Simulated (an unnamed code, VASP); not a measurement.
**AlCu3 in VASP and in the unnamed code**

```xyz
8
Lattice="5.0811 0.0000 0.0000 -2.5406 4.4004 0.0000 0.0000 0.0000 4.1289" Properties=species:S:1:pos:R:3 pbc="T T T"
Al    2.5406    1.4668    1.0322
Al    0.0000    2.9336    3.0967
Cu    1.2585    0.7266    3.0967
Cu    3.8226    0.7266    3.0967
Cu    2.5406    2.9472    3.0967
Cu    1.2820    3.6738    1.0322
Cu   -1.2820    3.6738    1.0322
Cu    0.0000    1.4532    1.0322
```

Alike in both runs: functional LDA; k mesh 12 × 12 × 8; occupations gaussian, width 0.1 eV; no spin polarisation.

The unnamed code relaxed the structure, and its values are those at the end. VASP's run is a single point on that final structure, the one shown.

```csv
,VASP,unnamed code
version,VASP 6.6.1,unnamed code
potentials or method,"VASP PAW LDA potentials, release 64 (Al, Cu), cutoff 520 eV","scalar-relativistic, plane waves, PAW"
valence electrons in the cell,72,120
```

VASP gave:

| Item | Value |
| --- | --- |
| gap on the k mesh at the Fermi level (eV) | none |
| pressure (GPa) | 0.7 |
| rms of the force components (eV/Å) | 0.004 |

Problem. Which values does the unnamed code return?

Solution. gap on the k mesh at the Fermi level (eV): none; pressure (GPa): 0.0; rms of the force components (eV/Å): 0.003.

LDA's correlation is that of Perdew and Zunger in VASP and of Perdew and Wang (1992) in the unnamed code. A gap of «none» marks a metal or a gap that the smearing closes. VASP's potentials hold 72 valence electrons a cell and the unnamed code's 120, so a difference there can come from the potentials and not from the codes.

Time and hardware:

- unnamed code: 184 s of wall time on 2 threads of an Intel Xeon at 2.5 GHz (Skylake/Cascade Lake), started by `dft run input.yaml --threads 2 --pin off --max-ram 5120MiB --backend cpu --events-out ev --progress --plain --runs-dir out`.

Each time is that of a single run on a host shared with other jobs, which can slow it. The unnamed code's time covers its whole relaxation, of 5 steps. The unnamed code was a development build. These times show the scale of the cost.
